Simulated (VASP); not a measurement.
Here is a VASP 6.6.1 calculation.

File INCAR:

```
ALGO = Normal ; EDIFF = 1E-6
ENCUT = 600 ; GGA = PE
GGA_COMPAT = False ; ISIF = 2
ISMEAR = 0 ; LASPH = True
LCHARG = False ; LREAL = False
LWAVE = False ; NBANDS = 17
NELM = 120 ; PREC = Accurate
SIGMA = 0.2
```

Contents of KPOINTS:

```
k-points
0
Gamma
  6 6 6
```

POSCAR

```
PC
1.0
   -2.0691713072      1.8572145966      4.1692546602
    2.0691713072     -1.8572145966      4.1692546602
    2.0691713072      1.8572145966     -4.1692546602
P C
2 2
Direct
    0.6645615770      0.1645615770      0.5000000000
    0.3354384230      0.8354384230      0.5000000000
    0.8171157994      0.0000000000      0.8171157994
    0.1828842006      0.0000000000      0.1828842006
```

Potentials or basis: VASP PAW PBE potentials, release 64 (P, C).

Run with:

```console
$ cat potpaw_PBE.64/P/POTCAR potpaw_PBE.64/C/POTCAR > POTCAR
$ mpirun -np 1 vasp_std > vasp.out
```

Question: Predict the largest force.

Answer: 0.092 eV/Å.

Question: Predict the band gap on the k mesh.

Answer: Zero (bands 9 and 10 overlap by 2.15 eV).

Question: What does it give for the pressure?

Answer: -0.2 GPa.

Forces in eV/Å, atoms in the order of the input:
```
P    0.000  0.000 -0.092
P    0.000  0.000  0.092
C    0.000 -0.047  0.000
C    0.000  0.047  0.000
```

Timing: the PBE single point behind this (4 atoms in its input) needed 2.5 min on one MPI rank of Intel Xeon 8481C. The host was shared, so the time is rough.
